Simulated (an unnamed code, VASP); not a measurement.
Hf7SnO15: VASP beside the unnamed code

```
CELL_PARAMETERS angstrom
-3.60477 3.60477 5.26471
3.60477 -3.60477 5.26471
3.60477 3.60477 -5.26471
ATOMIC_POSITIONS crystal
Hf 0.00474 0.96659 0.51798
Hf 0.99507 0.48437 0.96544
Hf 0.52065 0.96923 0.96653
Hf 0.99153 0.94845 0.98156
Hf 0.03952 0.49933 0.51770
Hf 0.53751 0.98646 0.50642
Hf 0.49872 0.44419 0.96111
Sn 0.49375 0.44262 0.45407
O 0.14831 0.35194 0.75397
O 0.85978 0.90369 0.16436
O 0.64953 0.87215 0.74092
O 0.35690 0.06958 0.69785
O 0.71585 0.30789 0.17086
O 0.15625 0.24877 0.32561
O 0.86587 0.57223 0.70431
O 0.04674 0.62330 0.32000
O 0.16155 0.86343 0.79401
O 0.64669 0.35173 0.76850
O 0.58671 0.09882 0.32264
O 0.23039 0.78925 0.17026
O 0.42221 0.62142 0.78680
O 0.93902 0.13802 0.80935
O 0.67411 0.73946 0.33312
```

Alike in both runs: functional PBE; k mesh 1 × 1 × 1; occupations fermi-dirac, width 0.01 eV; no spin polarisation.

The unnamed code relaxed the structure, and its values are those at the end. VASP's run is a single point on that final structure, the one shown.

|  | VASP | unnamed code |
| --- | --- | --- |
| version | VASP 6.6.1 | unnamed code |
| potentials or method | VASP PAW PBE potentials, release 64 (Hf_pv, Sn_d, O), cutoff 520 eV | plane-wave PAW DFT |
| valence electrons in the cell | 174 | 286 |

|  | VASP | unnamed code | unnamed code less VASP |
| --- | --- | --- | --- |
| rms of the force components (eV/Å) | 0.049 | 0.005 | -0.0443 |

The functional is the same, so the differences come from potentials, cutoffs and numerics. VASP's potentials hold 174 valence electrons a cell and the unnamed code's 286, so a difference there can come from the potentials and not from the codes.

Spin-orbit coupling is off throughout.

Time and hardware:

|  | VASP | unnamed code |
| --- | --- | --- |
| wall time | not given | 17 s |
| run on | 1 core | 8 threads |
| processor | Intel Xeon 8259CL | Intel Xeon Platinum 8488C (Sapphire Rapids) |
| launch command | `mpirun -np 1 vasp_gam > vasp.out` | `dft run input.yaml --threads 8 --pin off --max-ram 18841MiB --backend cpu --events-out ev --progress --plain --runs-dir out` |

Each run was timed once on a shared host, so it is rough. The unnamed code's time covers its whole relaxation, of 31 steps. The unnamed code was a development build.
